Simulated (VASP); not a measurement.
# MnNi6S8 (P1) in VASP: single point with revPBE+U

Aim: the single point of MnNi6S8 with revPBE+U.

Everything below comes from runs of VASP 6.6.1. Logs are shortened: lines on timing, memory, paths and dates and some standing lists are left out, and cuts for length are marked.

### 1 The cell of the first run

The typed cell holds 15 atoms: a = 7.156 Å, b = 7.149 Å, c = 7.130 Å, α = 61.51°, β = 59.86°, γ = 60.86°.

### 2 Single point, revPBE+U

Contents of INCAR:

```
ALGO = Normal ; EDIFF = 1E-6
ENCUT = 600 ; GGA = RE
GGA_COMPAT = F ; ISIF = 2
ISMEAR = -1 ; LASPH = T
LCHARG = F ; LDAU = T
LDAUJ = 0 0 0 ; LDAUL = 2 2 -1
LDAUPRINT = 1 ; LDAUTYPE = 2
LDAUU = 6.9 1.65 0 ; LMAXMIX = 4
LREAL = F ; LWAVE = F
NBANDS = 74 ; NELM = 200
PREC = Accurate ; SIGMA = 0.1
```

Contents of KPOINTS:

```
Automatic mesh
0
Gamma
  3 3 3
  0 0.5 0.5
```

Contents of POSCAR:

```
MnNi6S8
1.0
   -0.0335660000      5.0942070000      5.0256450000
    5.0246880000     -0.0919280000      5.0840070000
    4.9770300000      5.1049110000     -0.0442700000
Ni Mn S
6 1 8
Direct
    0.5019680000      0.9965560000      0.9802410000
    0.5496670000      0.9790030000      0.4856890000
    0.0429210000      0.4951290000      0.4987970000
    0.9503310000      0.4914270000      0.0559280000
    0.5326590000      0.4824530000      0.0583070000
    0.9516720000      0.0174860000      0.5320920000
    0.9952410000      0.0025380000      0.0202870000
    0.2463060000      0.2285660000      0.2656010000
    0.7236870000      0.7757850000      0.7540160000
    0.7665890000      0.2234800000      0.2427400000
    0.2941470000      0.7389370000      0.1868130000
    0.1936580000      0.7799870000      0.7584680000
    0.7839990000      0.1912750000      0.8013670000
    0.2533840000      0.2130700000      0.7804200000
    0.7760820000      0.7742340000      0.1911870000
```

Potentials or basis: VASP PAW PBE potentials, release 64 (Ni, Mn_pv, S).

On the command line:

```sh
> cat potpaw_PBE.64/Ni/POTCAR potpaw_PBE.64/Mn_pv/POTCAR potpaw_PBE.64/S/POTCAR > POTCAR
> mpirun -np 1 vasp_std > vasp.out
```

OUTCAR:

```text
EDIFF = 1E-6
   ENCUT = 600
   GGA = RE
   ISIF = 2
   ISMEAR = -1
   LASPH = T
   LREAL = F
   NELM = 200
   PREC = Accurate

 ion  position               nearest neighbor table
   1  0.502  0.997  0.980-   9 2.24  14 2.31  11 2.38  13 2.47  15 2.51   8 2.60
   2  0.550  0.979  0.486-   9 2.30  10 2.35  15 2.53  14 2.67   8 2.71  12 2.87
   3  0.043  0.495  0.499-   8 2.53  11 2.56  14 2.57   9 2.72  13 2.87
   4  0.950  0.491  0.056-  15 2.18  10 2.33   8 2.62  12 2.72   9 2.74  14 2.79   5 3.01
   5  0.533  0.482  0.058-  11 2.02  10 2.20   9 2.54  13 2.76   8 2.77   4 3.01
   6  0.952  0.017  0.532-  13 2.28   9 2.39  12 2.41  10 2.47   8 2.58
   7  0.995  0.003  0.020-  13 2.22  10 2.23  15 2.30  14 2.38  12 2.45  11 2.45
   8  0.246  0.229  0.266-   3 2.53   6 2.58   1 2.60   4 2.62   2 2.71   5 2.77
   9  0.724  0.776  0.754-   1 2.24   2 2.30   6 2.39   5 2.54   3 2.72   4 2.74
  10  0.767  0.223  0.243-   5 2.20   7 2.23   4 2.33   2 2.35   6 2.47
  11  0.294  0.739  0.187-   5 2.02   1 2.38   7 2.45   3 2.56
  12  0.194  0.780  0.758-   6 2.41   7 2.45   4 2.72   2 2.87
  13  0.784  0.191  0.801-   7 2.22   6 2.28   1 2.47   5 2.76   3 2.87
  14  0.253  0.213  0.780-   1 2.31   7 2.38   3 2.57   2 2.67   4 2.79
  15  0.776  0.774  0.191-   4 2.18   7 2.30   1 2.51   2 2.53

  LATTYP: Found a triclinic cell.
 ALAT       =     7.3012760437
 B/A-ratio  =     1.4095999403
 C/A-ratio  =     0.9762853906
 COS(alpha) =     0.0030466825
 COS(beta)  =     0.4960522434
 COS(gamma) =     0.7187695281

  Lattice vectors:

 A1 = (  -0.0476580000,   5.1968390000,  -5.1282770000)
 A2 = (  -0.0812240000,  10.2910460000,  -0.1026320000)
 A3 = (   5.0105960000,   0.0107040000,  -5.0699150000)

Analysis of symmetry for initial positions (statically):
=====================================================================
 Subroutine PRICEL returns:
 Original cell was already a primitive cell.
[... 401 lines left out ...]
  o =  0.4144  v =  0.0797 -0.0448 -0.1349  0.0339  0.9861  0.0000  0.0000  0.0000  0.0000  0.0000      0.0000  0.0000  0.0000  0.0000  0.0000  0.0000  0.0000  0.0000  0.0000  0.0000
  o =  0.4144  v =  0.0000  0.0000  0.0000  0.0000  0.0000  0.0797 -0.0448 -0.1349  0.0339  0.9861      0.0000  0.0000  0.0000  0.0000  0.0000  0.0000  0.0000  0.0000  0.0000  0.0000
  o =  0.5200  v =  0.9632 -0.1587 -0.1091 -0.1621 -0.0944  0.0000  0.0000  0.0000  0.0000  0.0000      0.0000  0.0000  0.0000  0.0000  0.0000  0.0000  0.0000  0.0000  0.0000  0.0000
  o =  0.5200  v =  0.0000  0.0000  0.0000  0.0000  0.0000  0.9632 -0.1587 -0.1091 -0.1621 -0.0944      0.0000  0.0000  0.0000  0.0000  0.0000  0.0000  0.0000  0.0000  0.0000  0.0000
  o =  0.5728  v =  0.0000  0.0000  0.0000  0.0000  0.0000  0.1926  0.2888 -0.0693  0.9342 -0.0440      0.0000  0.0000  0.0000  0.0000  0.0000  0.0000  0.0000  0.0000  0.0000  0.0000
  o =  0.5728  v =  0.1926  0.2888 -0.0693  0.9342 -0.0440  0.0000  0.0000  0.0000  0.0000  0.0000      0.0000  0.0000  0.0000  0.0000  0.0000  0.0000  0.0000  0.0000  0.0000  0.0000
  o =  0.6600  v =  0.0000  0.0000  0.0000  0.0000  0.0000 -0.1063 -0.9431  0.0078  0.3119 -0.0439      0.0000  0.0000  0.0000  0.0000  0.0000  0.0000  0.0000  0.0000  0.0000  0.0000
  o =  0.6600  v = -0.1063 -0.9431  0.0078  0.3119 -0.0439  0.0000  0.0000  0.0000  0.0000  0.0000      0.0000  0.0000  0.0000  0.0000  0.0000  0.0000  0.0000  0.0000  0.0000  0.0000

 number of electron     121.0000005 magnetization

 Free energy of the ion-electron system (eV)
  ---------------------------------------------------
  ext. energy  EPLUGINS =         0.00000000
  ---------------------------------------------------
  free energy    TOTEN  =       -44.27851152 eV

  energy without entropy =      -43.80873593  energy(sigma->0) =      -44.04362373

 E-fermi :   4.9743     XC(G=0): -10.1448

 val. band max:        4.9741918798   @ k =   0.3333   0.1667   0.5000
 cond. band min:       4.9786512639   @ k =  -0.3333   0.5000   0.1667
 fundamental gap:      0.0044593841
 Fermi energy:         4.9743338769

 k-point     1 :      -0.0000    0.1667    0.1667
  band No.  band energies     occupation
      1     -43.2421      2.00000
      2     -43.0764      2.00000
      3     -42.9133      2.00000
      4      -9.1149      2.00000
      5      -8.1315      2.00000
      6      -7.8827      2.00000
[... 1039 lines left out ...]
     71       8.9834      0.00000
     72       9.6670      0.00000
 [bands above 72 left out]

------------------------ aborting loop because EDIFF is reached ----------------------------------------

  FORCE on cell =-STRESS in cart. coord.  units (eV):
  Direction    XX          YY          ZZ          XY          YZ          ZX
  --------------------------------------------------------------------------------------
  -------------------------------------------------------------------------------------
  Total       -9.4547104    -14.1898982    -16.8737369      0.2160350     -1.0160151     -1.4849671
  in kB      -57.7920461    -86.7359459   -103.1409470      1.3205172     -6.2104059     -9.0768813
  external PRESSURE =     -82.5563130 kB  Pullay stress =       0.0000000 kB

 VOLUME and BASIS-vectors are now :
 -----------------------------------------------------------------------------
  energy-cutoff  :      600.00
  volume of cell :      262.11
      direct lattice vectors                 reciprocal lattice vectors
    -0.033566000  5.094207000  5.025645000    -0.099000062  0.097383839  0.099605828
     5.024688000 -0.091928000  5.084007000     0.098739326 -0.095421343  0.097382596
     4.977030000  5.104911000 -0.044270000     0.100570552  0.096991833 -0.097643332

 POSITION                                       TOTAL-FORCE (eV/Angst)
 -----------------------------------------------------------------------------------
      9.86922      7.46956      7.54582         0.381469      0.656444      0.136047
      7.31802      5.18952      7.71819         0.523091     -0.457838     -0.550816
      4.96896      2.71945      2.71086        -0.523555      0.036280     -0.023972
      2.71572      5.08151      7.27197        -0.933536      0.309851      0.941405
      2.69649      2.96678      5.12717        -1.750532     -0.351291      0.146901
      2.70416      7.56269      4.84811        -0.161109      0.808182      0.227191
      0.08032      5.17329      5.01373        -0.675754      0.166861      0.361845
      2.46211      2.58959      2.38812         0.676884      0.622900      0.056453
      7.62655      7.46448      7.54771        -1.199479     -0.573639      0.228100
      2.30531      5.12379      4.97803         0.514022      1.322461      0.109092
      4.63283      2.38418      5.22677         1.803980     -0.844077     -0.553244
      7.68761      4.78674      4.90514         0.117422     -0.631298     -0.380952
      4.92321      8.06718      4.87707         0.388300     -0.912499      0.448986
      4.94628      5.25518      2.32212         0.073027     -0.131756     -0.551651
      4.81578      4.85834      7.82806         0.765771     -0.020582     -0.595387
 -----------------------------------------------------------------------------------
    total drift:                                0.000060      0.000626     -0.000007

  FREE ENERGIE OF THE ION-ELECTRON SYSTEM (eV)
  ---------------------------------------------------
  free  energy   TOTEN  =       -44.2785115209 eV

  energy  without entropy=      -43.8087359306  energy(sigma->0) =      -44.04362373
```

OSZICAR:

```text
N       E                     dE             d eps       ncg     rms          rms(c)
DAV:   1     0.119900687191E+04    0.11990E+04   -0.58738E+04  2168   0.200E+03
DAV:   2     0.136373706344E+03   -0.10626E+04   -0.10301E+04  2072   0.470E+02
DAV:   3    -0.354804348052E+02   -0.17185E+03   -0.16028E+03  2256   0.197E+02
[... 44 lines left out ...]
DAV:  48    -0.442785052212E+02   -0.30122E-05   -0.17851E-05  2438   0.269E-02    0.446E-03
DAV:  49    -0.442785069176E+02   -0.16964E-05   -0.67089E-06  1878   0.184E-02    0.333E-03
DAV:  50    -0.442785091073E+02   -0.21897E-05   -0.79264E-05  3252   0.803E-02    0.422E-03
DAV:  51    -0.442785111102E+02   -0.20029E-05   -0.15282E-05  2158   0.336E-02    0.239E-03
DAV:  52    -0.442785115209E+02   -0.41066E-06   -0.16603E-06  1066   0.155E-02
   1 F= -.44278512E+02 E0= -.44043624E+02  d E =-.469776E+00
```

Run time: 56 min. Hardware: 1 thread of Intel Xeon 8259CL, shared host; peak memory 0.67 GiB.

What came out:

- Free energy: -44.2785 eV
- Pressure: -8.3 GPa
- Largest force: 2.067 eV/Å
- Band gap on the k mesh: zero (an odd number of electrons rules out a gap without spin polarisation)

Forces in eV/Å, atoms in the order of the input:
```
Ni   0.381  0.656  0.136
Ni   0.523 -0.458 -0.551
Ni  -0.524  0.036 -0.024
Ni  -0.934  0.310  0.941
Ni  -1.751 -0.351  0.147
Ni  -0.161  0.808  0.227
Mn  -0.676  0.167  0.362
S    0.677  0.623  0.056
S   -1.199 -0.574  0.228
S    0.514  1.322  0.109
S    1.804 -0.844 -0.553
S    0.117 -0.631 -0.381
S    0.388 -0.912  0.449
S    0.073 -0.132 -0.552
S    0.766 -0.021 -0.595
```

Stress tensor (GPa, compression positive):
```
 -5.78   0.13  -0.91
  0.13  -8.67  -0.62
 -0.91  -0.62 -10.31
```

Levels at points of the mesh, in eV from the Fermi level:
```
           k point  band 56  band 57  band 58  band 59  band 60  band 61  band 62  band 63  band 64  band 65
(0.00, 0.50, 0.50)    -0.80    -0.77    -0.54    -0.51    -0.26    -0.20    -0.03     0.11     0.18     0.27
```

Eigenvalues of the final occupation matrices:
```csv
site,spin,trace,eigenvalues
site 1 d,1,4.31,0.64 0.78 0.96 0.96 0.96
site 1 d,2,4.31,0.64 0.78 0.96 0.96 0.96
site 2 d,1,4.30,0.51 0.91 0.96 0.96 0.96
site 2 d,2,4.30,0.51 0.91 0.96 0.96 0.96
site 3 d,1,4.29,0.49 0.92 0.96 0.96 0.96
site 3 d,2,4.29,0.49 0.92 0.96 0.96 0.96
site 4 d,1,4.32,0.53 0.92 0.95 0.96 0.96
site 4 d,2,4.32,0.53 0.92 0.95 0.96 0.96
site 5 d,1,4.39,0.64 0.91 0.94 0.95 0.95
site 5 d,2,4.39,0.64 0.91 0.94 0.95 0.95
site 6 d,1,4.31,0.58 0.85 0.96 0.96 0.96
site 6 d,2,4.31,0.58 0.85 0.96 0.96 0.96
```

Caveat: the cell stands under tension; the PAW data sets were made with another functional, which shifts forces and pressure a little; an odd number of electrons without spin polarisation forces a metal; a magnetic or distorted state may lie lower; the run has no spin polarisation; U without spin polarisation on a metal has little footing. Spin polarisation is off, so any magnetic state and its effect on volume and gap are missing.
